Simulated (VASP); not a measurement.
A run of VASP 6.6.1 is set up as follows.

Contents of INCAR:

```
SYSTEM = O
PREC     = Accurate       ! precision mode
ENCUT    = 600            ! plane-wave cutoff, eV
EDIFF    = 1E-7           ! SCF threshold, eV
ISMEAR   = -1             ! smearing method
SIGMA    = 0.03           ! smearing width, eV
LREAL    = .FALSE.        ! projectors in reciprocal space
LASPH    = .TRUE.         ! aspherical terms in the spheres
NELM     = 120            ! most SCF steps
ALGO     = Normal         ! electronic algorithm
ISIF     = 3              ! what is computed and relaxed
LWAVE    = .FALSE.        ! write WAVECAR
LCHARG   = .FALSE.        ! write CHGCAR
GGA      = PE             ! functional
IBRION   = 2              ! ionic algorithm
NSW      = 100            ! ionic steps
EDIFFG   = -0.005         ! ionic threshold
GGA_COMPAT= .FALSE.      
NELMIN   = 4
```

Contents of KPOINTS:

```
Automatic mesh
0
G
  16 16 16
  0 0 0
```

The input POSCAR:

```
O
1.0
    0.0000000000      1.7717639764      1.7717639764
    1.7717639764      0.0000000000      1.7717639764
    1.7717639764      1.7717639764      0.0000000000
O
1
Direct
    0.0000000000      0.0000000000      0.0000000000
```

Potentials or basis: VASP PAW PBE potentials, release 64 (O).

Run with:

```console
$ cat potpaw_PBE.64/O/POTCAR > POTCAR
$ mpirun -np 1 vasp_std > vasp.out
```

Problem. Predict the relaxed volume.

Solution. 7.96 Å³/atom.

Problem. Predict the band gap on the k mesh.

Solution. Zero (bands 3 and 4 overlap by 3.36 eV).

Final structure:
```
O
1.0
     0.00000    1.58464    1.58464
     1.58464    0.00000    1.58464
     1.58464    1.58464    0.00000
O
1
Direct
  0.00000 0.00000 0.00000
```

Caveat: the volume moved by over 15 % at a fixed basis, so the end points are rough.

Run time: the PBE cell relaxation behind this took 72 s of wall time on one MPI rank of Intel Xeon 8481C. The host was shared with other jobs, which can slow a run.
